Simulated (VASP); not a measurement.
# ZnS (F-43m) in VASP: single point with PBE

Aim: the single point of ZnS with PBE.

All numbers are computed with VASP 6.6.1; they aren't measurements. Logs are shortened: lines on timing, memory, paths and dates and some standing lists are left out, and cuts for length are marked.

**The experiment to reproduce.**

“Electronic, vibrational, and thermodynamic properties of ZnS (zincblende and rocksalt structure)”, 2009, arxiv:0911.5022 quotes, for a bulk crystal of ZnS at 19 K: band gap 3.85 eV (direct).

The results are compared with them further down.

### Step 1. The cell of the first run

Symmetry: F-43m, No. 216, cubic system. The conventional cell has a = 5.444 Å, b = 5.444 Å, c = 5.444 Å, α = 90.00°, β = 90.00°, γ = 90.00°. Zn (site symmetry -43m) has 4 S at 2.36 Å within 3.1 Å. S (site symmetry -43m) has 4 Zn at 2.36 Å within 3.1 Å.

### Step 2. Single point, PBE, collinear spin

INCAR

```
PREC = Accurate ; ENCUT = 500
EDIFF = 1E-6 ; ISMEAR = 0
SIGMA = 0.05 ; LREAL = False
LASPH = True ; NELM = 200
ALGO = Normal ; ISIF = 2
LWAVE = False ; LCHARG = False
ISPIN = 2 ; MAGMOM = 0.2 0.2
LORBIT = 11 ; GGA = PE
NBANDS = 20 ; GGA_COMPAT = False
```

KPOINTS

```
regular mesh
0
Gamma
  12 12 12
```

POSCAR

```
ZnS
1.0
    0.0000000000      2.7217991809      2.7217991809
    2.7217991809      0.0000000000      2.7217991809
    2.7217991809      2.7217991809      0.0000000000
Zn S
1 1
Direct
    0.0000000000      0.0000000000      0.0000000000
    0.7500000000      0.7500000000      0.7500000000
```

Potentials or basis: VASP PAW PBE potentials, release 64 (Zn, S).

Started as:

```bash
cat potpaw_PBE.64/Zn/POTCAR potpaw_PBE.64/S/POTCAR > POTCAR
mpirun -np 1 vasp_std > vasp.out
```

OUTCAR:

```text
PREC = Accurate
   ENCUT = 500
   EDIFF = 1E-6
   ISMEAR = 0
   LREAL = False
   LASPH = True
   NELM = 200
   ISIF = 2
   ISPIN = 2
   LORBIT = 11
   GGA = PE

 ion  position               nearest neighbor table
   1  0.000  0.000  0.000-   2 2.36   2 2.36   2 2.36   2 2.36
   2  0.750  0.750  0.750-   1 2.36   1 2.36   1 2.36   1 2.36

  LATTYP: Found a face centered cubic cell.
 ALAT       =     5.4435983618

  Lattice vectors:

 A1 = (   0.0000000000,   2.7217991809,   2.7217991809)
 A2 = (   2.7217991809,   0.0000000000,   2.7217991809)
 A3 = (   2.7217991809,   2.7217991809,   0.0000000000)

Analysis of symmetry for initial positions (statically):
=====================================================================
 Subroutine PRICEL returns:
 Original cell was already a primitive cell.

 Routine SETGRP: Setting up the symmetry group for a
 face centered cubic supercell.

 Subroutine GETGRP returns: Found 24 space group operations
 (whereof 24 operations were pure point group operations)
 out of a pool of 48 trial point group operations.

The static configuration has the point symmetry T_d .

Analysis of symmetry for dynamics (positions and initial velocities):
=====================================================================
 Subroutine PRICEL returns:
 Original cell was already a primitive cell.

 Routine SETGRP: Setting up the symmetry group for a
 face centered cubic supercell.

 Subroutine GETGRP returns: Found 24 space group operations
 (whereof 24 operations were pure point group operations)
 out of a pool of 48 trial point group operations.

The dynamic configuration has the point symmetry T_d .

Analysis of structural, dynamic, and magnetic symmetry:
=====================================================================
 Subroutine PRICEL returns:
 Original cell was already a primitive cell.

 Routine SETGRP: Setting up the symmetry group for a
 face centered cubic supercell.

 Subroutine GETGRP returns: Found 24 space group operations
 (whereof 24 operations were pure point group operations)
 out of a pool of 48 trial point group operations.

The overall configuration has the point symmetry T_d .

 Subroutine INISYM returns: Found 24 space group operations
 (whereof 24 operations are pure point group operations),
 and found     1 'primitive' translations

----------------------------------------------------------------------------------------

                                     Primitive cell

  volume of cell :      40.3272

[... 107 lines left out ...]
     AMIX     =   0.40;   BMIX     =  1.00
     AMIX_MAG =   1.60;   BMIX_MAG =  1.00
  volume/ion in A,a.u.               =      20.16       136.07
  Fermi-wavevector in a.u.,A,eV,Ry     =   1.251122  2.364277 21.297277  1.565306
  Thomas-Fermi vector in A             =   2.385084
   LORBIT       =     11    0 simple, 1 ext, 2 COOP (PROOUT), +10 PAW based schemes
   GGA     = PE    functional components
   LHFCALC =     F    Hartree Fock is set to
   AEXX    =    0.0000 exact exchange contribution
   IVDW    =     0    specifies the selected vdW correction
   LEPSILON=     F    determine dielectric tensor
   LRPA    =     F    only Hartree local field effects (RPA)
 spin polarized calculation
 Gauss-broadening in eV      SIGMA  =   0.05
  energy-cutoff  :      500.00
  volume of cell :       40.33
 maximum number of plane-waves:      1036
   NGX = 13   NGY = 13   NGZ = 13

 number of electron      17.9999988 magnetization       0.0039590

 number of electron      17.9999988 magnetization      -0.0003409

 Free energy of the ion-electron system (eV)
  ---------------------------------------------------
  ext. energy  EPLUGINS =         0.00000000
  ---------------------------------------------------
  free energy    TOTEN  =        -6.85238993 eV

  energy without entropy =       -6.85238993  energy(sigma->0) =       -6.85238993

 E-fermi :   2.1318     XC(G=0):  -9.5278

 val. band max:        1.9047526413   @ k =   0.0000   0.0000   0.0000
 cond. band min:       3.9232705768   @ k =   0.0000   0.0000   0.0000
 fundamental gap:      2.0185179355
 Fermi energy:         2.1318181666

 spin component 1

 k-point     1 :       0.0000    0.0000    0.0000
  band No.  band energies     occupation
      1     -11.0854      1.00000
      2      -4.3495      1.00000
      3      -4.3495      1.00000
      4      -4.3495      1.00000
      5      -3.8770      1.00000
      6      -3.8770      1.00000
[... 541 lines left out ...]
     19      19.5259      0.00000
     20      22.5193      0.00000

 [... further k-points ...]

 spin component 2

 k-point     1 :       0.0000    0.0000    0.0000
  band No.  band energies     occupation
      1     -11.0856      1.00000
      2      -4.3498      1.00000
      3      -4.3498      1.00000
      4      -4.3498      1.00000
      5      -3.8773      1.00000
      6      -3.8773      1.00000
[... 541 lines left out ...]
     19      19.5258      0.00000
     20      22.5191      0.00000

 [... further k-points ...]
[... 5 lines left out ...]
  --------------------------------------------------------------------------------------
  -------------------------------------------------------------------------------------
  Total        0.0419552      0.0419552      0.0419552      0.0000000     -0.0000000      0.0000000
  in kB        1.6668582      1.6668582      1.6668582      0.0000000     -0.0000000      0.0000000
  external PRESSURE =       1.6668582 kB  Pullay stress =       0.0000000 kB

 VOLUME and BASIS-vectors are now :
 -----------------------------------------------------------------------------
  energy-cutoff  :      500.00
  volume of cell :       40.33
      direct lattice vectors                 reciprocal lattice vectors
     0.000000000  2.721799181  2.721799181    -0.183702017  0.183702017  0.183702017
     2.721799181  0.000000000  2.721799181     0.183702017 -0.183702017  0.183702017
     2.721799181  2.721799181  0.000000000     0.183702017  0.183702017 -0.183702017

 POSITION                                       TOTAL-FORCE (eV/Angst)
 -----------------------------------------------------------------------------------
      0.00000      0.00000      0.00000        -0.000000     -0.000000     -0.000000
      4.08270      4.08270      4.08270         0.000000      0.000000      0.000000
 -----------------------------------------------------------------------------------
    total drift:                               -0.000000     -0.000000     -0.000000

  FREE ENERGIE OF THE ION-ELECTRON SYSTEM (eV)
  ---------------------------------------------------
  free  energy   TOTEN  =        -6.8523899259 eV

  energy  without entropy=       -6.8523899259  energy(sigma->0) =       -6.85238993

 total charge

# of ion       s       p       d       tot
------------------------------------------
    1        0.514   0.458   9.798  10.769
    2        1.316   2.426   0.000   3.742
--------------------------------------------------
tot          1.830   2.884   9.798  14.511

 magnetization (x)

# of ion       s       p       d       tot
------------------------------------------
    1        0.000   0.000  -0.000  -0.000
    2       -0.000  -0.000   0.000  -0.000
--------------------------------------------------
tot         -0.000  -0.000  -0.000  -0.000
```

OSZICAR:

```text
N       E                     dE             d eps       ncg     rms          rms(c)
DAV:   1     0.105422781879E+03    0.10542E+03   -0.79032E+03  5792   0.102E+03
DAV:   2     0.165130178584E+01   -0.10377E+03   -0.94394E+02  6012   0.243E+02
DAV:   3    -0.714307592113E+01   -0.87944E+01   -0.86842E+01  6780   0.659E+01
DAV:   4    -0.726171296986E+01   -0.11864E+00   -0.11852E+00  6732   0.760E+00
DAV:   5    -0.726250720683E+01   -0.79424E-03   -0.79421E-03  6600   0.642E-01    0.677E+00
DAV:   6    -0.687391881330E+01    0.38859E+00   -0.51224E-01  7996   0.237E+01    0.517E+00
DAV:   7    -0.685217333455E+01    0.21745E-01   -0.17191E-01  6556   0.335E+00    0.278E+00
DAV:   8    -0.685188215581E+01    0.29118E-03   -0.70716E-03  7136   0.890E-01    0.916E-01
DAV:   9    -0.685232529013E+01   -0.44313E-03   -0.17924E-03  6344   0.300E-01    0.261E-01
DAV:  10    -0.685228482934E+01    0.40461E-04   -0.15897E-04  6572   0.110E-01    0.910E-02
DAV:  11    -0.685233740240E+01   -0.52573E-04   -0.23348E-05  6392   0.514E-02    0.526E-02
DAV:  12    -0.685239017124E+01   -0.52769E-04   -0.54082E-05  5976   0.466E-02    0.217E-02
DAV:  13    -0.685238992593E+01    0.24532E-06   -0.13715E-06  6484   0.124E-02
   1 F= -.68523899E+01 E0= -.68523899E+01  d E =-.532564E-13  mag=     0.0001
```

It took 65 s on 1 thread of Intel Xeon (Emerald Rapids), shared host; peak memory 0.22 GiB.

Results:

```yaml
Free_energy: -6.8524 eV
Pressure: 0.2 GPa
Band_gap_on_the_k_mesh: 2.02 eV
Net_moment: 0.00 μB per cell
Valence_electrons_inside_the_program's_atomic_spheres: Zn 10.77; S 3.74
```

### Step 3. Comparison with measurements

Step 2. Against the measured gap of ZnS, 3.85 eV (direct; 19 K; quoted in “Electronic, vibrational, and thermodynamic properties of ZnS (zincblende and rocksalt structure)”, 2009, arxiv:0911.5022), the calculated 2.02 eV is off by -1.83 eV. The value is that of PBE on a finite k mesh, which can miss the band edges, without temperature or zero-point motion. Semilocal functionals fall short of measured gaps as a rule.
